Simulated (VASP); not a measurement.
# GeSb4Te7 (P-3m1) in VASP: single point with LDA

Aim: the single point of GeSb4Te7 with LDA.

Program: VASP 6.6.1. These are calculated values, not measurements. Logs are shortened: lines on timing, memory, paths and dates and some standing lists are left out, and cuts for length are marked.

## 1. The cell of the first run

Symmetry: P-3m1, No. 164, trigonal system. Conventional cell: a = 4.229 Å, b = 4.229 Å, c = 23.083 Å, α = 90.00°, β = 90.00°, γ = 120.00°. Ge (site symmetry -3m) has 6 Te at 2.94 Å within 3.9 Å. Within 3.9 Å of Sb (site symmetry 3m) lie 6 Te at 2.98 to 3.13 Å. Sb (site symmetry 3m) has 6 Te at 2.98 to 3.14 Å within 3.9 Å. Te (site symmetry 3m) has 3 Sb at 2.98 Å and 3 Te at 3.55 Å within 3.9 Å. Te (site symmetry 3m) has 3 Sb at 2.98 Å and 3 Te at 3.55 Å within 3.9 Å. Within 3.9 Å of Te (site symmetry 3m) lie 3 Ge at 2.94 Å and 3 Sb at 3.14 Å. Within 4.4 Å of Te (site symmetry -3m) lie 6 Sb at 3.13 Å and 12 Te at 4.23 to 4.40 Å.

## 2. Single point, LDA

The input, INCAR:

```
PREC = Accurate
ENCUT = 520
EDIFF = 1E-6
ISMEAR = 0
SIGMA = 0.02
LREAL = F
LASPH = T
NELM = 100
ALGO = Normal
ISIF = 2
LWAVE = F
LCHARG = F
GGA = CA
NBANDS = 50
```

The input, KPOINTS:

```
Automatic mesh
0
Gamma
  9 9 2
```

The input, POSCAR:

```
GeSb4Te7
1.0
    4.2294300468      0.0000000000      0.0000000000
   -2.1147150234      3.6627938640      0.0000000000
    0.0000000000      0.0000000000     23.0832011099
Ge Sb Te
1 4 7
Direct
    0.0000000000      0.0000000000      0.5000000000
    0.6666666667      0.3333333333      0.9154975847
    0.3333333333      0.6666666667      0.3436291926
    0.3333333333      0.6666666667      0.0845024153
    0.6666666667      0.3333333333      0.6563708074
    0.3333333333      0.6666666667      0.8415882559
    0.6666666667      0.3333333333      0.1584117441
    0.0000000000      0.0000000000      0.7300944215
    0.6666666667      0.3333333333      0.4289476778
    0.3333333333      0.6666666667      0.5710523222
    0.0000000000      0.0000000000      0.0000000000
    0.0000000000      0.0000000000      0.2699055785
```

Potentials or basis: VASP PAW LDA potentials, release 64 (Ge_d, Sb, Te).

Started as:

```console
$ cat potpaw_LDA.64/Ge_d/POTCAR potpaw_LDA.64/Sb/POTCAR potpaw_LDA.64/Te/POTCAR > POTCAR
$ mpirun -np 1 vasp_std > vasp.out
```

OUTCAR:

```text
PREC = Accurate
   ENCUT = 520
   EDIFF = 1E-6
   ISMEAR = 0
   LREAL = F
   LASPH = T
   NELM = 100
   ISIF = 2
   GGA = CA

 ion  position               nearest neighbor table
   1  0.000  0.000  0.500-   9 2.94  10 2.94  10 2.94   9 2.94   9 2.94  10 2.94
   2  0.667  0.333  0.915-   6 2.98   6 2.98   6 2.98  11 3.13  11 3.13  11 3.13
   3  0.333  0.667  0.344-  12 2.98  12 2.98  12 2.98   9 3.14   9 3.14   9 3.14
   4  0.333  0.667  0.085-   7 2.98   7 2.98   7 2.98  11 3.13  11 3.13  11 3.13
   5  0.667  0.333  0.656-   8 2.98   8 2.98   8 2.98  10 3.14  10 3.14  10 3.14
   6  0.333  0.667  0.842-   2 2.98   2 2.98   2 2.98   8 3.55   8 3.55   8 3.55
   7  0.667  0.333  0.158-   4 2.98   4 2.98   4 2.98  12 3.55  12 3.55  12 3.55
   8  0.000  0.000  0.730-   5 2.98   5 2.98   5 2.98   6 3.55   6 3.55   6 3.55
   9  0.667  0.333  0.429-   1 2.94   1 2.94   1 2.94   3 3.14   3 3.14   3 3.14
  10  0.333  0.667  0.571-   1 2.94   1 2.94   1 2.94   5 3.14   5 3.14   5 3.14
  11  0.000  0.000  0.000-   2 3.13   4 3.13   4 3.13   2 3.13   2 3.13   4 3.13
  12  0.000  0.000  0.270-   3 2.98   3 2.98   3 2.98   7 3.55   7 3.55   7 3.55

  LATTYP: Found a hexagonal cell.
 ALAT       =     4.2294300468
 C/A-ratio  =     5.4577569210

  Lattice vectors:

 A1 = (   4.2294300468,   0.0000000000,   0.0000000000)
 A2 = (  -2.1147150234,   3.6627938640,   0.0000000000)
 A3 = (   0.0000000000,   0.0000000000,  23.0832011099)

Analysis of symmetry for initial positions (statically):
=====================================================================
 Subroutine PRICEL returns:
 Original cell was already a primitive cell.

 Routine SETGRP: Setting up the symmetry group for a
 hexagonal supercell.

 Subroutine GETGRP returns: Found 12 space group operations
 (whereof 12 operations were pure point group operations)
 out of a pool of 24 trial point group operations.

The static configuration has the point symmetry D_3d.

Analysis of symmetry for dynamics (positions and initial velocities):
=====================================================================
 Subroutine PRICEL returns:
 Original cell was already a primitive cell.

 Routine SETGRP: Setting up the symmetry group for a
 hexagonal supercell.

 Subroutine GETGRP returns: Found 12 space group operations
 (whereof 12 operations were pure point group operations)
 out of a pool of 24 trial point group operations.

The dynamic configuration has the point symmetry D_3d.

 Subroutine INISYM returns: Found 12 space group operations
 (whereof 12 operations are pure point group operations),
 and found     1 'primitive' translations

----------------------------------------------------------------------------------------

                                     Primitive cell

  volume of cell :     357.5941

  direct lattice vectors                    reciprocal lattice vectors
     4.229430047  0.000000000  0.000000000     0.236438477  0.136507819  0.000000000
    -2.114715023  3.662793864  0.000000000     0.000000000  0.273015637  0.000000000
     0.000000000  0.000000000 23.083201110     0.000000000  0.000000000  0.043321548

  length of vectors
     4.229430047  4.229430047 23.083201110     0.273015637  0.273015637  0.043321548

  position of ions in fractional coordinates (direct lattice)
     0.000000000  0.000000000  0.500000000
     0.666666667  0.333333333  0.915497585
     0.333333333  0.666666667  0.343629193
     0.333333333  0.666666667  0.084502415
     0.666666667  0.333333333  0.656370807
     0.333333333  0.666666667  0.841588256
     0.666666667  0.333333333  0.158411744
     0.000000000  0.000000000  0.730094421
     0.666666667  0.333333333  0.428947678
     0.333333333  0.666666667  0.571052322
     0.000000000  0.000000000  0.000000000
     0.000000000  0.000000000  0.269905579

  ion indices of the primitive-cell ions
   primitive index   ion index
                 1           1
                 2           2
                 3           3
                 4           4
                 5           5
                 6           6
                 7           7
                 8           8
                 9           9
                10          10
                11          11
                12          12

----------------------------------------------------------------------------------------

 KPOINTS: Automatic mesh

Automatic generation of k-mesh.
 Grid dimensions read from file:
 generate k-points for:    9    9    2

 Generating k-lattice:

  Cartesian coordinates                     Fractional coordinates (reciprocal lattice)
     0.026270942  0.015167535  0.000000000     0.111111111  0.000000000  0.000000000
     0.000000000  0.030335071  0.000000000     0.000000000  0.111111111  0.000000000
     0.000000000  0.000000000  0.021660774     0.000000000  0.000000000  0.500000000

  Length of vectors
     0.030335071  0.030335071  0.021660774

  Shift w.r.t. Gamma in fractional coordinates (k-lattice)
     0.000000000  0.000000000  0.000000000

 Subroutine IBZKPT returns following result:
 ===========================================

 Found     24 irreducible k-points:

 Following reciprocal coordinates:
            Coordinates               Weight
  0.000000  0.000000  0.000000      1.000000
  0.111111  0.000000  0.000000      6.000000
  0.222222  0.000000  0.000000      6.000000
  0.333333  0.000000  0.000000      6.000000
  0.444444  0.000000  0.000000      6.000000
  0.111111  0.111111  0.000000      6.000000
[... 16 lines left out ...]
  0.333333  0.222222  0.500000     12.000000
  0.333333  0.333333  0.500000      2.000000
   k-points           NKPTS =     24   k-points in BZ     NKDIM =     24   number of bands    NBANDS=     50
   number of dos      NEDOS =    301   number of ions     NIONS =     12
   total plane-waves  NPLWV = 184320
   dimension x,y,z NGX =    32 NGY =   32 NGZ =  180
   dimension x,y,z NGXF=    64 NGYF=   64 NGZF=  360
   ions per type =               1   4   7
   NGX,Y,Z   is equivalent  to a cutoff of  12.58, 12.58, 12.96 a.u.
   NGXF,Y,Z  is equivalent  to a cutoff of  25.16, 25.16, 25.93 a.u.
 SYSTEM =  unknown system
   PREC   = accura    normal or accurate (medium, high low for compatibility)
   ISTART =      0    job   : 0-new  1-cont  2-samecut
   ICHARG =      2    charge: 1-file 2-atom 10-const
   ISPIN  =      1    spin polarized calculation?
   LNONCOLLINEAR =      F non collinear calculations
   LSORBIT =      F    spin-orbit coupling
   LASPH  =      T    aspherical Exc in radial PAW
   ENCUT  =  520.0 eV  38.22 Ry    6.18 a.u.   7.86  7.86 42.92*2*pi/ulx,y,z
   NELM   =    100;   NELMIN=  2; NELMDL= -5     # of ELM steps
   EDIFF  = 0.1E-05   stopping-criterion for ELM
   LREAL  =      F    real-space projection
   EDIFFG = 0.1E-04   stopping-criterion for IOM
   NSW    =      0    number of steps for IOM
   IBRION =     -1    ionic relax: 0-MD 1-quasi-New 2-CG
   NFREE  =      0    steps in history (QN), initial steepest desc. (CG)
   ISIF   =      2    stress and relaxation
   ISYM   =      2    0-nonsym 1-usesym 2-fastsym
   POTIM  = 0.5000    time-step for ionic-motion
   TEBEG  =    0.0;   TEEND  =   0.0 temperature during run
   PSTRESS=    0.0 pullay stress
   NELECT =      76.0000    total number of electrons
   NUPDOWN=      -1.0000    fix difference up-down
   EMIN   =  10.00;   EMAX   =-10.00  energy-range for DOS
   EFERMI =   0.00;   METHOD = LEGACY
   ISMEAR =     0;   SIGMA  =   0.02  broadening in eV -4-tet -1-fermi 0-gaus
   EFERMI_NEDOS =   21; number of points for ismear=-14 and -15
   IALGO  =     38    algorithm
   IMIX   =      4    mixing-type and parameters
     AMIX     =   0.40;   BMIX     =  1.00
     AMIX_MAG =   1.60;   BMIX_MAG =  1.00
  volume/ion in A,a.u.               =      29.80       201.10
  Fermi-wavevector in a.u.,A,eV,Ry     =   0.976973  1.846211 12.986438  0.954476
  Thomas-Fermi vector in A             =   2.107634
   LORBIT       =      0    0 simple, 1 ext, 2 COOP (PROOUT), +10 PAW based schemes
   GGA     = CA    functional components
   LHFCALC =     F    Hartree Fock is set to
   AEXX    =    0.0000 exact exchange contribution
   IVDW    =     0    specifies the selected vdW correction
   LEPSILON=     F    determine dielectric tensor
   LRPA    =     F    only Hartree local field effects (RPA)
 non-spin polarized calculation
 Gauss-broadening in eV      SIGMA  =   0.02
  energy-cutoff  :      520.00
  volume of cell :      357.59
 maximum number of plane-waves:      9678
 NGX is ok and might be reduce to    32

 number of electron      76.0000021 magnetization

 Free energy of the ion-electron system (eV)
  ---------------------------------------------------
  ext. energy  EPLUGINS =         0.00000000
  ---------------------------------------------------
  free energy    TOTEN  =       -52.43787232 eV

  energy without entropy =      -52.43768280  energy(sigma->0) =      -52.43777756

 E-fermi :   7.1444     XC(G=0):  -9.7953

 val. band max:        7.1425486070   @ k =   0.0000   0.0000   0.5000
 cond. band min:       7.1565754825   @ k =   0.0000   0.0000   0.5000
 fundamental gap:      0.0140268755
 Fermi energy:         7.1444217345

 k-point     1 :       0.0000    0.0000    0.0000
  band No.  band energies     occupation
      1     -17.9908      2.00000
      2     -17.9908      2.00000
      3     -17.9824      2.00000
      4     -17.9814      2.00000
      5     -17.9814      2.00000
      6      -6.6144      2.00000
[... 42 lines left out ...]
     49       8.5736      0.00000
     50       8.7086      0.00000

 k-point     2 :       0.1111    0.0000    0.0000
  band No.  band energies     occupation
      1     -17.9912      2.00000
      2     -17.9907      2.00000
      3     -17.9822      2.00000
      4     -17.9814      2.00000
      5     -17.9812      2.00000
      6      -6.4981      2.00000
[... 42 lines left out ...]
     49       8.8572      0.00000
     50       9.3036      0.00000

 k-point     3 :       0.2222    0.0000    0.0000
  band No.  band energies     occupation
      1     -17.9921      2.00000
      2     -17.9903      2.00000
      3     -17.9820      2.00000
      4     -17.9813      2.00000
      5     -17.9808      2.00000
      6      -6.1562      2.00000
[... 42 lines left out ...]
     49       9.4438      0.00000
     50      10.0597      0.00000

 k-point     4 :       0.3333    0.0000    0.0000
  band No.  band energies     occupation
      1     -17.9931      2.00000
      2     -17.9900      2.00000
      3     -17.9822      2.00000
      4     -17.9807      2.00000
      5     -17.9802      2.00000
      6      -5.6162      2.00000
[... 999 lines left out ...]
 k-point    23 :       0.3333    0.2222    0.5000
  band No.  band energies     occupation
      1     -17.9928      2.00000
      2     -17.9909      2.00000
      3     -17.9815      2.00000
      4     -17.9806      2.00000
      5     -17.9801      2.00000
      6      -4.6943      2.00000
[... 42 lines left out ...]
     49      10.5719      0.00000
     50      10.7587      0.00000

 k-point    24 :       0.3333    0.3333    0.5000
  band No.  band energies     occupation
      1     -17.9919      2.00000
      2     -17.9919      2.00000
      3     -17.9807      2.00000
      4     -17.9807      2.00000
      5     -17.9805      2.00000
      6      -4.3142      2.00000
[... 42 lines left out ...]
     49      11.0129      0.00000
     50      11.0129      0.00000

------------------------ aborting loop because EDIFF is reached ----------------------------------------

  FORCE on cell =-STRESS in cart. coord.  units (eV):
  Direction    XX          YY          ZZ          XY          YZ          ZX
  --------------------------------------------------------------------------------------
  -------------------------------------------------------------------------------------
  Total       -0.0792174     -0.0792174     -0.0470098     -0.0000000      0.0000000      0.0000000
  in kB       -0.3549285     -0.3549285     -0.2106246     -0.0000000      0.0000000      0.0000000
  external PRESSURE =      -0.3068272 kB  Pullay stress =       0.0000000 kB

 VOLUME and BASIS-vectors are now :
 -----------------------------------------------------------------------------
  energy-cutoff  :      520.00
  volume of cell :      357.59
      direct lattice vectors                 reciprocal lattice vectors
     4.229430047  0.000000000  0.000000000     0.236438477  0.136507819  0.000000000
    -2.114715023  3.662793864  0.000000000     0.000000000  0.273015637  0.000000000
     0.000000000  0.000000000 23.083201110     0.000000000  0.000000000  0.043321548

 POSITION                                       TOTAL-FORCE (eV/Angst)
 -----------------------------------------------------------------------------------
      0.00000      0.00000     11.54160        -0.000000      0.000000      0.000000
      2.11472      1.22093     21.13261        -0.000000      0.000000      0.032645
     -0.00000      2.44186      7.93206        -0.000000     -0.000000      0.035921
     -0.00000      2.44186      1.95059        -0.000000     -0.000000     -0.032645
      2.11472      1.22093     15.15114         0.000000      0.000000     -0.035921
     -0.00000      2.44186     19.42655         0.000000     -0.000000     -0.045191
      2.11472      1.22093      3.65665        -0.000000      0.000000      0.045191
      0.00000      0.00000     16.85292        -0.000000      0.000000      0.047698
      2.11472      1.22093      9.90149         0.000000     -0.000000     -0.000564
     -0.00000      2.44186     13.18172        -0.000000      0.000000      0.000564
      0.00000      0.00000      0.00000        -0.000000      0.000000      0.000000
      0.00000      0.00000      6.23028         0.000000     -0.000000     -0.047698
 -----------------------------------------------------------------------------------
    total drift:                               -0.000000     -0.000000      0.000000

  FREE ENERGIE OF THE ION-ELECTRON SYSTEM (eV)
  ---------------------------------------------------
  free  energy   TOTEN  =       -52.4378723207 eV

  energy  without entropy=      -52.4376827964  energy(sigma->0) =      -52.43777756
```

It took 5 min on 1 thread of Intel Xeon 6975P-C (Granite Rapids), shared host; peak memory 0.58 GiB.

What came out:

| Property | Result |
| --- | --- |
| Free energy | -52.4379 eV |
| Pressure | 0.0 GPa |
| Largest force | 0.048 eV/Å |
| Band gap on the k mesh | 0.01 eV |

Forces in eV/Å, atoms in the order of the input:
```
Ge   0.000  0.000  0.000
Sb   0.000  0.000  0.033
Sb   0.000  0.000  0.036
Sb   0.000  0.000 -0.033
Sb   0.000  0.000 -0.036
Te   0.000  0.000 -0.045
Te   0.000  0.000  0.045
Te   0.000  0.000  0.048
Te   0.000  0.000 -0.001
Te   0.000  0.000  0.001
Te   0.000  0.000  0.000
Te   0.000  0.000 -0.048
```

Levels at points of the mesh, in eV from the valence-band top:
| k point | band 36 | band 37 | band 38 | band 39 | band 40 | band 41 |
| --- | --- | --- | --- | --- | --- | --- |
| (0.00, 0.00, 0.00) | -1.37 | -0.47 | -0.22 | 0.17 | 0.17 | 0.21 |
| (0.00, 0.00, 0.50) | -1.21 | -0.54 | 0.00 | 0.01 | 0.02 | 0.02 |

Caveat: spin-orbit coupling is left out, which moves the levels of the heavy elements. A k mesh can miss the band edges.
